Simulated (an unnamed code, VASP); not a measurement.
**Two plane-wave programs on S**

```
CELL_PARAMETERS angstrom
5.36121 3.09530 1.39495
-5.36121 3.09530 1.39495
0.00000 -6.19060 1.39495
ATOMIC_POSITIONS crystal
S 0.25520 0.14856 0.91424
S 0.91424 0.25520 0.14856
S 0.14856 0.91424 0.25520
S 0.74480 0.85144 0.08576
S 0.08576 0.74480 0.85144
S 0.85144 0.08576 0.74480
```

Alike in both runs: task single point; functional HSE06; k mesh 3 × 3 × 3; no spin polarisation.

|  | VASP | unnamed code |
| --- | --- | --- |
| version | VASP 6.6.1 | unnamed code |
| potentials or method | VASP PAW PBE potentials, release 64 (S) | plane waves |
| plane-wave cutoff (eV) | 520 | 420 |
| occupations | gaussian, width 0.01 eV | fixed |
| valence electrons in the cell | 36 | 36 |

VASP gave:

- gap on the k mesh at the Fermi level (eV): 3.33
- pressure (GPa): -0.6
- traceless stress, the component that is largest in VASP (GPa): 1.32
- rms of the force components (eV/Å): 0.318

**Question.** Estimate the unnamed code's values.

**Answer.** gap on the k mesh at the Fermi level (eV): 3.29; pressure (GPa): 0.2; traceless stress, the component that is largest in VASP (GPa): 0.97; rms of the force components (eV/Å): 0.203.

Atom by atom the forces differ by 0.116 eV/Å (rms over components). The unnamed code's warnings: stress exchange threshold loose, stress scf threshold loose.

The k mesh is coarse, so the values compare programs but aren't converged.

How long it took:

|  | VASP | unnamed code |
| --- | --- | --- |
| wall time | not given | 58 s |
| run on | 1 core | 4 threads |
| processor | AMD EPYC 7R43 (Zen 3) | Intel Xeon at 2.5 GHz (Skylake/Cascade Lake) |
| launch command | `mpirun -np 1 vasp_std > vasp.out` | `dft run input.yaml --threads 4 --pin off --max-ram 4608MiB --backend cpu --events-out ev --progress --plain --runs-dir out` |

Each run was timed once on a host shared with other jobs, which can slow it. A time includes anything else that the run computed. The unnamed code was a development build.
